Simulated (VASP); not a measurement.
A run of VASP 6.6.1:

File INCAR:

```
  PREC = Accurate
  ENCUT = 600
  EDIFF = 1E-6
  ISMEAR = -1
  SIGMA = 0.05
  LREAL = False
  LASPH = True
  NELM = 120
  ALGO = Normal
  ISIF = 2
  LWAVE = False
  LCHARG = False
  GGA = PS
  NBANDS = 14
  GGA_COMPAT = False
```

KPOINTS

```
Automatic mesh
0
Gamma
  15 15 15
```

Contents of POSCAR:

```
SbOs
1.0
    0.0000000000      2.1428850639      2.1428850639
    2.1428850639      0.0000000000      2.1428850639
    2.1428850639      2.1428850639      0.0000000000
Os Sb
1 1
Direct
    0.0000000000      0.0000000000      0.0000000000
    0.5000000000      0.5000000000      0.5000000000
```

Potentials or basis: VASP PAW PBE potentials, release 64 (Os, Sb).

Launch:

```bash
$ cat potpaw_PBE.64/Os/POTCAR potpaw_PBE.64/Sb/POTCAR > POTCAR
$ mpirun -np 1 vasp_std > vasp.out
```

Hardware: 1 thread of Intel Xeon 8481C, with other jobs on the host.

Task: How long does it take, and how much memory?

Result: Wall time 19 s on 1 thread of Intel Xeon 8481C, on a shared host, peak memory 0.18 GiB. Counts: scf iterations 12, k points 120.
